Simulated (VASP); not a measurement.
# HoNb3I (Pm-3m) in VASP: single point with PBE

Aim: the single point of HoNb3I with PBE.

Program: VASP 6.6.1. These are calculated values, not measurements. Logs are shortened: lines on timing, memory, paths and dates and some standing lists are left out, and cuts for length are marked.

## 1. The cell of the first run

Symmetry: Pm-3m, No. 221, cubic system. The conventional cell has a = 5.054 Å, b = 5.054 Å, c = 5.054 Å, α = 90.00°, β = 90.00°, γ = 90.00°. Ho (site symmetry m-3m) has 12 Nb at 3.57 Å and 8 I at 4.38 Å within 4.7 Å. Nb (site symmetry 4/mmm) has 2 I at 2.53 Å within 3.3 Å. I (site symmetry m-3m) has 6 Nb at 2.53 Å within 3.3 Å.

## 2. Single point, PBE

The input, POSCAR:

```
HoNb3I
1.0
    5.0537588352      0.0000000000      0.0000000000
    0.0000000000      5.0537588352      0.0000000000
    0.0000000000      0.0000000000      5.0537588352
Ho Nb I
1 3 1
Direct
    0.0000000000      0.0000000000      0.0000000000
    0.5000000000      0.5000000000      0.0000000000
    0.5000000000      0.0000000000      0.5000000000
    0.0000000000      0.5000000000      0.5000000000
    0.5000000000      0.5000000000      0.5000000000
```

The input, INCAR.step1:

```
  ALGO = Normal
  EDIFF = 1E-6
  ENCUT = 400
  GGA = PE
  GGA_COMPAT = F
  ISIF = 2
  ISMEAR = 0
  LASPH = T
  LCHARG = T
  LMAXMIX = 6
  LORBIT = 11
  LREAL = F
  LWAVE = F
  NBANDS = 36
  NEDOS = 2001
  NELM = 200
  PREC = Accurate
  SIGMA = 0.1
```

The input, KPOINTS.step1:

```
k-points
0
Gamma
  8 8 8
```

The input, INCAR.step2:

```
  ALGO = Normal
  EDIFF = 1E-6
  ENCUT = 400
  GGA = PE
  GGA_COMPAT = F
  ICHARG = 11
  ISIF = 2
  ISMEAR = -5
  LASPH = T
  LCHARG = F
  LMAXMIX = 6
  LORBIT = 11
  LREAL = F
  LWAVE = F
  NEDOS = 2001
  NELM = 200
  PREC = Accurate
  SIGMA = 0.1
```

The input, KPOINTS.step2:

```
k-points
0
Gamma
  12 12 12
```

Potentials or basis: VASP PAW PBE potentials, release 64 (Ho_3, Nb_sv, I), 4f in core.

The run is started by

```console
> cat potpaw_PBE.64/Ho_3/POTCAR potpaw_PBE.64/Nb_sv/POTCAR potpaw_PBE.64/I/POTCAR > POTCAR
> cp INCAR.step1 INCAR
> cp KPOINTS.step1 KPOINTS
> mpirun -np 1 vasp_std > vasp.out
> cp INCAR.step2 INCAR
> cp KPOINTS.step2 KPOINTS
> mpirun -np 1 vasp_std > vasp.out
```

OUTCAR:

```text
EDIFF = 1E-6
   ENCUT = 400
   GGA = PE
   ICHARG = 11
   ISIF = 2
   ISMEAR = -5
   LASPH = T
   LORBIT = 11
   LREAL = F
   NELM = 200
   PREC = Accurate

 ion  position               nearest neighbor table
   1  0.000  0.000  0.000-
   2  0.500  0.500  0.000-   5 2.53   5 2.53
   3  0.500  0.000  0.500-   5 2.53   5 2.53
   4  0.000  0.500  0.500-   5 2.53   5 2.53
   5  0.500  0.500  0.500-   2 2.53   3 2.53   4 2.53   2 2.53   3 2.53   4 2.53

  LATTYP: Found a simple cubic cell.
 ALAT       =     5.0537588352

  Lattice vectors:

 A1 = (   5.0537588352,   0.0000000000,   0.0000000000)
 A2 = (   0.0000000000,   5.0537588352,   0.0000000000)
 A3 = (   0.0000000000,   0.0000000000,   5.0537588352)

Analysis of symmetry for initial positions (statically):
=====================================================================
 Subroutine PRICEL returns:
 Original cell was already a primitive cell.

 Routine SETGRP: Setting up the symmetry group for a
 simple cubic supercell.

 Subroutine GETGRP returns: Found 48 space group operations
 (whereof 48 operations were pure point group operations)
 out of a pool of 48 trial point group operations.

The static configuration has the point symmetry O_h .

Analysis of symmetry for dynamics (positions and initial velocities):
=====================================================================
 Subroutine PRICEL returns:
 Original cell was already a primitive cell.

 Routine SETGRP: Setting up the symmetry group for a
 simple cubic supercell.

 Subroutine GETGRP returns: Found 48 space group operations
 (whereof 48 operations were pure point group operations)
 out of a pool of 48 trial point group operations.

The dynamic configuration has the point symmetry O_h .

 Subroutine INISYM returns: Found 48 space group operations
 (whereof 48 operations are pure point group operations),
 and found     1 'primitive' translations

----------------------------------------------------------------------------------------

                                     Primitive cell

  volume of cell :     129.0754

  direct lattice vectors                    reciprocal lattice vectors
     5.053758835  0.000000000  0.000000000     0.197872521  0.000000000  0.000000000
     0.000000000  5.053758835  0.000000000     0.000000000  0.197872521  0.000000000
     0.000000000  0.000000000  5.053758835     0.000000000  0.000000000  0.197872521

  length of vectors
     5.053758835  5.053758835  5.053758835     0.197872521  0.197872521  0.197872521

  position of ions in fractional coordinates (direct lattice)
     0.000000000  0.000000000  0.000000000
     0.500000000  0.500000000  0.000000000
     0.500000000  0.000000000  0.500000000
     0.000000000  0.500000000  0.500000000
     0.500000000  0.500000000  0.500000000

  ion indices of the primitive-cell ions
   primitive index   ion index
                 1           1
                 2           2
                 3           3
                 4           4
                 5           5

----------------------------------------------------------------------------------------

 KPOINTS: k-points

Automatic generation of k-mesh.
 Grid dimensions read from file:
 generate k-points for:   12   12   12

 Generating k-lattice:

  Cartesian coordinates                     Fractional coordinates (reciprocal lattice)
     0.016489377  0.000000000  0.000000000     0.083333333  0.000000000  0.000000000
     0.000000000  0.016489377  0.000000000     0.000000000  0.083333333  0.000000000
     0.000000000  0.000000000  0.016489377     0.000000000  0.000000000  0.083333333

  Length of vectors
     0.016489377  0.016489377  0.016489377

  Shift w.r.t. Gamma in fractional coordinates (k-lattice)
     0.000000000  0.000000000  0.000000000

 TETIRR: Found    854 inequivalent tetrahedra from    10368

 Subroutine IBZKPT returns following result:
 ===========================================

 Found     84 irreducible k-points:

 Following reciprocal coordinates:
            Coordinates               Weight
  0.000000  0.000000  0.000000      1.000000
  0.083333  0.000000  0.000000      6.000000
  0.166667  0.000000  0.000000      6.000000
  0.250000  0.000000  0.000000      6.000000
  0.333333  0.000000  0.000000      6.000000
  0.416667  0.000000  0.000000      6.000000
[... 16 lines left out ...]
  0.333333  0.333333  0.000000     12.000000
  0.416667  0.333333  0.000000     24.000000
 [... further k-points ...]
   k-points           NKPTS =     84   k-points in BZ     NKDIM =     84   number of bands    NBANDS=     33
   number of dos      NEDOS =   2001   number of ions     NIONS =      5
   total plane-waves  NPLWV =  46656
   dimension x,y,z NGX =    36 NGY =   36 NGZ =   36
   dimension x,y,z NGXF=    72 NGYF=   72 NGZF=   72
   ions per type =               1   3   1
   NGX,Y,Z   is equivalent  to a cutoff of  11.84, 11.84, 11.84 a.u.
   NGXF,Y,Z  is equivalent  to a cutoff of  23.68, 23.68, 23.68 a.u.
 SYSTEM =  unknown system
   PREC   = accura    normal or accurate (medium, high low for compatibility)
   ISTART =      0    job   : 0-new  1-cont  2-samecut
   ICHARG =     11    charge: 1-file 2-atom 10-const
   ISPIN  =      1    spin polarized calculation?
   LNONCOLLINEAR =      F non collinear calculations
   LSORBIT =      F    spin-orbit coupling
   LASPH  =      T    aspherical Exc in radial PAW
   ENCUT  =  400.0 eV  29.40 Ry    5.42 a.u.   8.24  8.24  8.24*2*pi/ulx,y,z
   NELM   =    200;   NELMIN=  2; NELMDL=  0     # of ELM steps
   EDIFF  = 0.1E-05   stopping-criterion for ELM
   LREAL  =      F    real-space projection
   EDIFFG = 0.1E-04   stopping-criterion for IOM
   NSW    =      0    number of steps for IOM
   IBRION =     -1    ionic relax: 0-MD 1-quasi-New 2-CG
   NFREE  =      0    steps in history (QN), initial steepest desc. (CG)
   ISIF   =      2    stress and relaxation
   ISYM   =      2    0-nonsym 1-usesym 2-fastsym
   POTIM  = 0.5000    time-step for ionic-motion
   TEBEG  =    0.0;   TEEND  =   0.0 temperature during run
   PSTRESS=    0.0 pullay stress
   NELECT =      55.0000    total number of electrons
   NUPDOWN=      -1.0000    fix difference up-down
   EMIN   =  10.00;   EMAX   =-10.00  energy-range for DOS
   EFERMI =   0.00;   METHOD = LEGACY
   ISMEAR =    -5;   SIGMA  =   0.10  broadening in eV -4-tet -1-fermi 0-gaus
   EFERMI_NEDOS =   21; number of points for ismear=-14 and -15
   IALGO  =     38    algorithm
   IMIX   =      4    mixing-type and parameters
     AMIX     =   0.40;   BMIX     =  1.00
     AMIX_MAG =   1.60;   BMIX_MAG =  1.00
  volume/ion in A,a.u.               =      25.82       174.21
  Fermi-wavevector in a.u.,A,eV,Ry     =   1.231916  2.327984 20.648444  1.517618
  Thomas-Fermi vector in A             =   2.366707
   LORBIT       =     11    0 simple, 1 ext, 2 COOP (PROOUT), +10 PAW based schemes
   GGA     = PE    functional components
   LHFCALC =     F    Hartree Fock is set to
   AEXX    =    0.0000 exact exchange contribution
   IVDW    =     0    specifies the selected vdW correction
   LEPSILON=     F    determine dielectric tensor
   LRPA    =     F    only Hartree local field effects (RPA)
 non-spin polarized calculation
 Fermi weights with tetrahedron method with Bloechl corrections
  energy-cutoff  :      400.00
  volume of cell :      129.08
 maximum number of plane-waves:      2367
 NGX is ok and might be reduce to    36

 number of electron      55.0000012 magnetization

 Free energy of the ion-electron system (eV)
  ---------------------------------------------------
  ext. energy  EPLUGINS =         0.00000000
  ---------------------------------------------------
  free energy    TOTEN  =       -30.65140782 eV

  energy without entropy =      -30.65140782  energy(sigma->0) =      -30.65140782

 E-fermi :   7.0877     XC(G=0): -10.5424

 val. band max:        7.1144020328   @ k =   0.1667   0.1667   0.0000
 cond. band min:       7.0612904442   @ k =   0.5000   0.5000   0.2500
 fundamental gap:     -0.0531115886
 Fermi energy:         7.0876961032

 k-point     1 :       0.0000    0.0000    0.0000
  band No.  band energies     occupation
      1     -47.9061      2.00000
      2     -47.8808      2.00000
      3     -47.8808      2.00000
      4     -24.2491      2.00000
      5     -24.2491      2.00000
      6     -24.2491      2.00000
[... 25 lines left out ...]
     32       9.3490      0.00000
     33       9.4966      0.00000

 k-point     2 :       0.0833    0.0000    0.0000
  band No.  band energies     occupation
      1     -47.9058      2.00000
      2     -47.8812      2.00000
      3     -47.8808      2.00000
      4     -24.2484      2.00000
      5     -24.2484      2.00000
      6     -24.2483      2.00000
[... 25 lines left out ...]
     32       9.3119      0.00000
     33       9.4642      0.00000
[... 754 lines left out ...]
     32       8.3518      0.00000
     33       8.6830      0.00000

 k-point    24 :       0.4167    0.3333    0.0000
  band No.  band energies     occupation
      1     -47.8949      2.00000
      2     -47.8892      2.00000
      3     -47.8852      2.00000
      4     -24.3437      2.00000
      5     -24.2315      2.00000
      6     -24.1250      2.00000
[... 25 lines left out ...]
     32       8.2929      0.00000
     33       8.6240      0.00000

 [... further k-points ...]

------------------------ aborting loop because EDIFF is reached ----------------------------------------

  FORCE on cell =-STRESS in cart. coord.  units (eV):
  Direction    XX          YY          ZZ          XY          YZ          ZX
  --------------------------------------------------------------------------------------
  -------------------------------------------------------------------------------------
  Total       -0.3606259     -0.3606259     -0.3606259      0.0000000      0.0000000      0.0000000
  in kB       -4.4763493     -4.4763493     -4.4763493      0.0000000      0.0000000      0.0000000
  external PRESSURE =      -4.4763493 kB  Pullay stress =       0.0000000 kB

 VOLUME and BASIS-vectors are now :
 -----------------------------------------------------------------------------
  energy-cutoff  :      400.00
  volume of cell :      129.08
      direct lattice vectors                 reciprocal lattice vectors
     5.053758835  0.000000000  0.000000000     0.197872521  0.000000000  0.000000000
     0.000000000  5.053758835  0.000000000     0.000000000  0.197872521  0.000000000
     0.000000000  0.000000000  5.053758835     0.000000000  0.000000000  0.197872521

 POSITION                                       TOTAL-FORCE (eV/Angst)
 -----------------------------------------------------------------------------------
      0.00000      0.00000      0.00000         0.000000      0.000000      0.000000
      2.52688      2.52688      0.00000         0.000000      0.000000      0.000000
      2.52688      0.00000      2.52688         0.000000      0.000000      0.000000
      0.00000      2.52688      2.52688         0.000000      0.000000      0.000000
      2.52688      2.52688      2.52688         0.000000      0.000000      0.000000
 -----------------------------------------------------------------------------------
    total drift:                                0.000000      0.000000      0.000000

  FREE ENERGIE OF THE ION-ELECTRON SYSTEM (eV)
  ---------------------------------------------------
  free  energy   TOTEN  =       -30.6514078175 eV

  energy  without entropy=      -30.6514078175  energy(sigma->0) =      -30.65140782

 total charge

# of ion       s       p       d       tot
------------------------------------------
    1        0.355   6.493   0.811   7.658
    2        2.133   5.972   2.562  10.667
    3        2.133   5.972   2.562  10.667
    4        2.133   5.972   2.562  10.667
    5        1.491   2.813   0.377   4.681
--------------------------------------------------
tot          8.245  27.221   8.875  44.341
```

Run time: 2.7 min. Hardware: 1 thread of Intel Xeon 6975P-C (Granite Rapids), shared host; peak memory 0.36 GiB.

What came out:

| Quantity | Value |
| --- | --- |
| Valence electrons inside the program's atomic spheres | Ho 7.66; Nb 10.67; I 4.68 |

Levels at points of the mesh, in eV from the Fermi level:
```
           k point  band 25  band 26  band 27  band 28  band 29  band 30  band 31  band 32
(0.00, 0.00, 0.00)    -1.89    -0.17    -0.17     0.29     0.29     0.29     2.26     2.26
(0.50, 0.00, 0.00)    -0.96    -0.36    -0.12     0.21     0.86     0.86     1.11     1.31
(0.50, 0.50, 0.00)    -0.75    -0.53    -0.26    -0.26     0.42     0.63     0.82     1.41
(0.50, 0.50, 0.50)    -0.30    -0.30     0.11     0.11     0.11     0.85     0.85     2.15
```

Caveat: spin-orbit coupling is left out, which moves the levels of the heavy elements; the 4f electrons are frozen in the core, so they carry no moment and show no levels; an odd number of electrons without spin polarisation forces a metal; a magnetic or distorted state may lie lower; the run has no spin polarisation.
